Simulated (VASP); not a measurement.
# AgP3 (Pm-3m) in VASP: single point with PBE

Aim: the single point of AgP3 with PBE.

Everything below comes from runs of VASP 6.6.1. Logs are shortened: lines on timing, memory, paths and dates and some standing lists are left out, and cuts for length are marked.

## (1) The cell of the first run

The structure is cubic, space group Pm-3m (No. 221). Conventional cell: a = 4.114 Å, b = 4.114 Å, c = 4.114 Å, α = 90.00°, β = 90.00°, γ = 90.00°. Within 3.8 Å of Ag (site symmetry m-3m) lie 12 P at 2.91 Å. P (site symmetry 4/mmm) has 4 Ag at 2.91 Å and 8 P at 2.91 Å within 3.8 Å.

## (2) Single point, PBE

INCAR reads:

```
SYSTEM = AgP3
PREC     = Accurate       ! precision mode
ENCUT    = 500            ! plane-wave cutoff, eV
EDIFF    = 1E-6           ! SCF threshold, eV
ISMEAR   = 0              ! smearing method
SIGMA    = 0.1            ! smearing width, eV
LREAL    = .False.        ! projectors in reciprocal space
LASPH    = .True.         ! aspherical terms in the spheres
NELM     = 120            ! most SCF steps
ALGO     = Normal         ! electronic algorithm
ISIF     = 2              ! what is computed and relaxed
LWAVE    = .False.        ! write WAVECAR
LCHARG   = .False.        ! write CHGCAR
GGA      = PE             ! functional
NBANDS   = 21             ! bands
GGA_COMPAT= .False.
```

KPOINTS reads:

```
regular mesh
0
Gamma
  4 4 4
  0 0 0
```

POSCAR reads:

```
AgP3
1.0
    4.1140032716      0.0000000000      0.0000000000
    0.0000000000      4.1140032716      0.0000000000
    0.0000000000      0.0000000000      4.1140032716
Ag P
1 3
Direct
    0.0000000000      0.0000000000      0.0000000000
    0.0000000000      0.5000000000      0.5000000000
    0.5000000000      0.0000000000      0.5000000000
    0.5000000000      0.5000000000      0.0000000000
```

Potentials or basis: VASP PAW PBE potentials, release 64 (Ag, P).

Command:

```
cat potpaw_PBE.64/Ag/POTCAR potpaw_PBE.64/P/POTCAR > POTCAR
mpirun -np 1 vasp_std > vasp.out
```

OUTCAR:

```text
SYSTEM = AgP3
   PREC = Accurate
   ENCUT = 500
   EDIFF = 1E-6
   ISMEAR = 0
   LREAL = .False.
   LASPH = .True.
   NELM = 120
   ISIF = 2
   GGA = PE

 ion  position               nearest neighbor table
   1  0.000  0.000  0.000-   2 2.91   3 2.91   4 2.91   2 2.91   3 2.91   2 2.91   4 2.91   2 2.91
                             3 2.91   4 2.91   3 2.91   4 2.91
   2  0.000  0.500  0.500-   1 2.91   3 2.91   4 2.91   1 2.91   4 2.91   1 2.91   3 2.91   1 2.91
                             3 2.91   4 2.91   4 2.91   3 2.91
   3  0.500  0.000  0.500-   1 2.91   2 2.91   4 2.91   1 2.91   4 2.91   2 2.91   4 2.91   4 2.91
                             1 2.91   2 2.91   1 2.91   2 2.91
   4  0.500  0.500  0.000-   1 2.91   2 2.91   3 2.91   2 2.91   3 2.91   1 2.91   3 2.91   3 2.91
                             1 2.91   2 2.91   2 2.91   1 2.91

  LATTYP: Found a simple cubic cell.
 ALAT       =     4.1140032716

  Lattice vectors:

 A1 = (   4.1140032716,   0.0000000000,   0.0000000000)
 A2 = (   0.0000000000,   4.1140032716,   0.0000000000)
 A3 = (   0.0000000000,   0.0000000000,   4.1140032716)

Analysis of symmetry for initial positions (statically):
=====================================================================
 Subroutine PRICEL returns:
 Original cell was already a primitive cell.

 Routine SETGRP: Setting up the symmetry group for a
 simple cubic supercell.

 Subroutine GETGRP returns: Found 48 space group operations
 (whereof 48 operations were pure point group operations)
 out of a pool of 48 trial point group operations.

The static configuration has the point symmetry O_h .

Analysis of symmetry for dynamics (positions and initial velocities):
=====================================================================
 Subroutine PRICEL returns:
 Original cell was already a primitive cell.

 Routine SETGRP: Setting up the symmetry group for a
 simple cubic supercell.

 Subroutine GETGRP returns: Found 48 space group operations
 (whereof 48 operations were pure point group operations)
 out of a pool of 48 trial point group operations.

The dynamic configuration has the point symmetry O_h .

 Subroutine INISYM returns: Found 48 space group operations
 (whereof 48 operations are pure point group operations),
 and found     1 'primitive' translations

----------------------------------------------------------------------------------------

                                     Primitive cell

  volume of cell :      69.6296

  direct lattice vectors                    reciprocal lattice vectors
     4.114003272  0.000000000  0.000000000     0.243072242  0.000000000  0.000000000
     0.000000000  4.114003272  0.000000000     0.000000000  0.243072242  0.000000000
     0.000000000  0.000000000  4.114003272     0.000000000  0.000000000  0.243072242

  length of vectors
     4.114003272  4.114003272  4.114003272     0.243072242  0.243072242  0.243072242

  position of ions in fractional coordinates (direct lattice)
     0.000000000  0.000000000  0.000000000
     0.000000000  0.500000000  0.500000000
     0.500000000  0.000000000  0.500000000
     0.500000000  0.500000000  0.000000000

  ion indices of the primitive-cell ions
   primitive index   ion index
                 1           1
                 2           2
                 3           3
                 4           4

----------------------------------------------------------------------------------------

 KPOINTS: regular mesh

Automatic generation of k-mesh.
 Grid dimensions read from file:
 generate k-points for:    4    4    4

 Generating k-lattice:

  Cartesian coordinates                     Fractional coordinates (reciprocal lattice)
     0.060768061  0.000000000  0.000000000     0.250000000  0.000000000  0.000000000
     0.000000000  0.060768061  0.000000000     0.000000000  0.250000000  0.000000000
     0.000000000  0.000000000  0.060768061     0.000000000  0.000000000  0.250000000

  Length of vectors
     0.060768061  0.060768061  0.060768061

  Shift w.r.t. Gamma in fractional coordinates (k-lattice)
     0.000000000  0.000000000  0.000000000

 Subroutine IBZKPT returns following result:
 ===========================================

 Found     10 irreducible k-points:

 Following reciprocal coordinates:
            Coordinates               Weight
  0.000000  0.000000  0.000000      1.000000
  0.250000  0.000000  0.000000      6.000000
  0.500000  0.000000  0.000000      3.000000
  0.250000  0.250000  0.000000     12.000000
  0.500000  0.250000  0.000000     12.000000
  0.500000  0.500000  0.000000      3.000000
  0.250000  0.250000  0.250000      8.000000
  0.500000  0.250000  0.250000     12.000000
  0.500000  0.500000  0.250000      6.000000
  0.500000  0.500000  0.500000      1.000000
   k-points           NKPTS =     10   k-points in BZ     NKDIM =     10   number of bands    NBANDS=     21
   number of dos      NEDOS =    301   number of ions     NIONS =      4
   total plane-waves  NPLWV =  27000
   dimension x,y,z NGX =    30 NGY =   30 NGZ =   30
   dimension x,y,z NGXF=    60 NGYF=   60 NGZF=   60
   ions per type =               1   3
   NGX,Y,Z   is equivalent  to a cutoff of  12.12, 12.12, 12.12 a.u.
   NGXF,Y,Z  is equivalent  to a cutoff of  24.25, 24.25, 24.25 a.u.
 SYSTEM =  AgP3
   PREC   = accura    normal or accurate (medium, high low for compatibility)
   ISTART =      0    job   : 0-new  1-cont  2-samecut
   ICHARG =      2    charge: 1-file 2-atom 10-const
   ISPIN  =      1    spin polarized calculation?
   LNONCOLLINEAR =      F non collinear calculations
   LSORBIT =      F    spin-orbit coupling
   LASPH  =      T    aspherical Exc in radial PAW
   ENCUT  =  500.0 eV  36.75 Ry    6.06 a.u.   7.50  7.50  7.50*2*pi/ulx,y,z
   NELM   =    120;   NELMIN=  2; NELMDL= -5     # of ELM steps
   EDIFF  = 0.1E-05   stopping-criterion for ELM
   LREAL  =      F    real-space projection
   EDIFFG = 0.1E-04   stopping-criterion for IOM
   NSW    =      0    number of steps for IOM
   IBRION =     -1    ionic relax: 0-MD 1-quasi-New 2-CG
   NFREE  =      0    steps in history (QN), initial steepest desc. (CG)
   ISIF   =      2    stress and relaxation
   ISYM   =      2    0-nonsym 1-usesym 2-fastsym
   POTIM  = 0.5000    time-step for ionic-motion
   TEBEG  =    0.0;   TEEND  =   0.0 temperature during run
   PSTRESS=    0.0 pullay stress
   NELECT =      26.0000    total number of electrons
   NUPDOWN=      -1.0000    fix difference up-down
   EMIN   =  10.00;   EMAX   =-10.00  energy-range for DOS
   EFERMI =   0.00;   METHOD = LEGACY
   ISMEAR =     0;   SIGMA  =   0.10  broadening in eV -4-tet -1-fermi 0-gaus
   EFERMI_NEDOS =   21; number of points for ismear=-14 and -15
   IALGO  =     38    algorithm
   IMIX   =      4    mixing-type and parameters
     AMIX     =   0.40;   BMIX     =  1.00
     AMIX_MAG =   1.60;   BMIX_MAG =  1.00
  volume/ion in A,a.u.               =      17.41       117.47
  Fermi-wavevector in a.u.,A,eV,Ry     =   1.178876  2.227752 18.908665  1.389748
  Thomas-Fermi vector in A             =   2.315197
   LORBIT       =      0    0 simple, 1 ext, 2 COOP (PROOUT), +10 PAW based schemes
   GGA     = PE    functional components
   LHFCALC =     F    Hartree Fock is set to
   AEXX    =    0.0000 exact exchange contribution
   IVDW    =     0    specifies the selected vdW correction
   LEPSILON=     F    determine dielectric tensor
   LRPA    =     F    only Hartree local field effects (RPA)
 non-spin polarized calculation
 Gauss-broadening in eV      SIGMA  =   0.10
  energy-cutoff  :      500.00
  volume of cell :       69.63
 maximum number of plane-waves:      1800
   NGX = 15   NGY = 15   NGZ = 15

 number of electron      26.0000012 magnetization

 Free energy of the ion-electron system (eV)
  ---------------------------------------------------
  ext. energy  EPLUGINS =         0.00000000
  ---------------------------------------------------
  free energy    TOTEN  =       -15.62612103 eV

  energy without entropy =      -15.60206742  energy(sigma->0) =      -15.61409423

 E-fermi :   7.7643     XC(G=0): -11.0250

 val. band max:        7.7172656106   @ k =   0.5000   0.2500   0.2500
 cond. band min:       7.7790530412   @ k =   0.2500   0.2500   0.0000
 fundamental gap:      0.0617874306
 Fermi energy:         7.7642909102

 k-point     1 :       0.0000    0.0000    0.0000
  band No.  band energies     occupation
      1      -6.1574      2.00000
      2      -0.5826      2.00000
      3      -0.5826      2.00000
      4       2.9324      2.00000
      5       2.9324      2.00000
      6       2.9324      2.00000
[... 13 lines left out ...]
     20      14.2970      0.00000
     21      14.2970      0.00000

 k-point     2 :       0.2500    0.0000    0.0000
  band No.  band energies     occupation
      1      -5.6907      2.00000
      2      -1.9928      2.00000
      3      -0.2836      2.00000
      4       2.3517      2.00000
      5       2.3517      2.00000
      6       3.0078      2.00000
[... 13 lines left out ...]
     20      14.7977      0.00000
     21      16.0671      0.00000

 k-point     3 :       0.5000    0.0000    0.0000
  band No.  band energies     occupation
      1      -4.7342      2.00000
      2      -3.6145      2.00000
      3       0.1480      2.00000
      4       2.1205      2.00000
      5       2.1205      2.00000
      6       2.2773      2.00000
[... 13 lines left out ...]
     20      14.5576      0.00000
     21      15.3049      0.00000

 k-point     4 :       0.2500    0.2500    0.0000
  band No.  band energies     occupation
      1      -5.2377      2.00000
      2      -1.9989      2.00000
      3      -1.2965      2.00000
      4       2.3238      2.00000
      5       2.3909      2.00000
      6       2.7658      2.00000
[... 13 lines left out ...]
     20      14.7035      0.00000
     21      15.4575      0.00000

 k-point     5 :       0.5000    0.2500    0.0000
  band No.  band energies     occupation
      1      -4.3064      2.00000
      2      -3.2788      2.00000
      3      -1.2121      2.00000
      4       1.8754      2.00000
      5       2.2886      2.00000
      6       2.7409      2.00000
[... 13 lines left out ...]
     20      14.2699      0.00000
     21      15.6729      0.00000

 k-point     6 :       0.5000    0.5000    0.0000
  band No.  band energies     occupation
      1      -3.2658      2.00000
      2      -2.8262      2.00000
      3      -2.8262      2.00000
      4       0.8973      2.00000
      5       2.4770      2.00000
      6       2.4770      2.00000
[... 13 lines left out ...]
     20      15.6836      0.00000
     21      15.6836      0.00000

 k-point     7 :       0.2500    0.2500    0.2500
  band No.  band energies     occupation
      1      -4.8019      2.00000
      2      -1.8145      2.00000
      3      -1.8145      2.00000
      4       1.3530      2.00000
      5       2.4336      2.00000
      6       2.4336      2.00000
[... 13 lines left out ...]
     20      15.4971      0.00000
     21      15.4971      0.00000

 k-point     8 :       0.5000    0.2500    0.2500
  band No.  band energies     occupation
      1      -3.9053      2.00000
      2      -3.0081      2.00000
      3      -1.5992      2.00000
      4       1.9692      2.00000
      5       2.0329      2.00000
      6       2.1692      2.00000
[... 13 lines left out ...]
     20      15.4077      0.00000
     21      16.3667      0.00000

 k-point     9 :       0.5000    0.5000    0.2500
  band No.  band energies     occupation
      1      -2.9413      2.00000
      2      -2.6697      2.00000
      3      -2.6697      2.00000
      4       1.3979      2.00000
      5       2.3697      2.00000
      6       2.3761      2.00000
[... 13 lines left out ...]
     20      16.4984      0.00000
     21      16.6755      0.00000

 k-point    10 :       0.5000    0.5000    0.5000
  band No.  band energies     occupation
      1      -2.4927      2.00000
      2      -2.4927      2.00000
      3      -2.4927      2.00000
      4       1.0364      2.00000
      5       2.2234      2.00000
      6       2.2234      2.00000
[... 13 lines left out ...]
     20      17.4960      0.00000
     21      17.4989      0.00000

------------------------ aborting loop because EDIFF is reached ----------------------------------------

  FORCE on cell =-STRESS in cart. coord.  units (eV):
  Direction    XX          YY          ZZ          XY          YZ          ZX
  --------------------------------------------------------------------------------------
  -------------------------------------------------------------------------------------
  Total       -2.1208034     -2.1208034     -2.1208034     -0.0000000     -0.0000000      0.0000000
  in kB      -48.7996943    -48.7996943    -48.7996943     -0.0000000     -0.0000000      0.0000000
  external PRESSURE =     -48.7996943 kB  Pullay stress =       0.0000000 kB

 VOLUME and BASIS-vectors are now :
 -----------------------------------------------------------------------------
  energy-cutoff  :      500.00
  volume of cell :       69.63
      direct lattice vectors                 reciprocal lattice vectors
     4.114003272  0.000000000  0.000000000     0.243072242  0.000000000  0.000000000
     0.000000000  4.114003272  0.000000000     0.000000000  0.243072242  0.000000000
     0.000000000  0.000000000  4.114003272     0.000000000  0.000000000  0.243072242

 POSITION                                       TOTAL-FORCE (eV/Angst)
 -----------------------------------------------------------------------------------
      0.00000      0.00000      0.00000         0.000000      0.000000      0.000000
      0.00000      2.05700      2.05700         0.000000      0.000000      0.000000
      2.05700      0.00000      2.05700         0.000000      0.000000      0.000000
      2.05700      2.05700      0.00000         0.000000      0.000000      0.000000
 -----------------------------------------------------------------------------------
    total drift:                                0.000000      0.000000     -0.000000

  FREE ENERGIE OF THE ION-ELECTRON SYSTEM (eV)
  ---------------------------------------------------
  free  energy   TOTEN  =       -15.6261210345 eV

  energy  without entropy=      -15.6020674176  energy(sigma->0) =      -15.61409423
```

Wall time 18 s (1 thread of Intel Xeon (Emerald Rapids), shared host); peak memory 0.16 GiB.

Results:

* Free energy: -15.6261 eV
* Pressure: -4.9 GPa
* Band gap on the k mesh: zero (bands 13 and 14 overlap by 1.33 eV)

Levels at points of the mesh, in eV from the Fermi level:
| k point | band 10 | band 11 | band 12 | band 13 | band 14 | band 15 | band 16 | band 17 |
| --- | --- | --- | --- | --- | --- | --- | --- | --- |
| (0.00, 0.00, 0.00) | -4.13 | -4.13 | -0.23 | 0.38 | 0.38 | 0.38 | 2.85 | 2.85 |
| (0.50, 0.00, 0.00) | -2.18 | -2.11 | -2.11 | -2.09 | -0.95 | 0.08 | 2.59 | 2.59 |
| (0.50, 0.50, 0.00) | -2.64 | -1.81 | -1.35 | -1.35 | -0.18 | -0.18 | 3.37 | 3.87 |
| (0.50, 0.50, 0.50) | -3.97 | -3.97 | -3.97 | -1.35 | 3.63 | 3.63 | 3.63 | 3.71 |

Caveat: the k points lie up to 0.38 Å⁻¹ apart, too coarse for converged energies and pressures of a metal.

The gap in the log of VASP goes by the Fermi energy; the results here count the filled bands.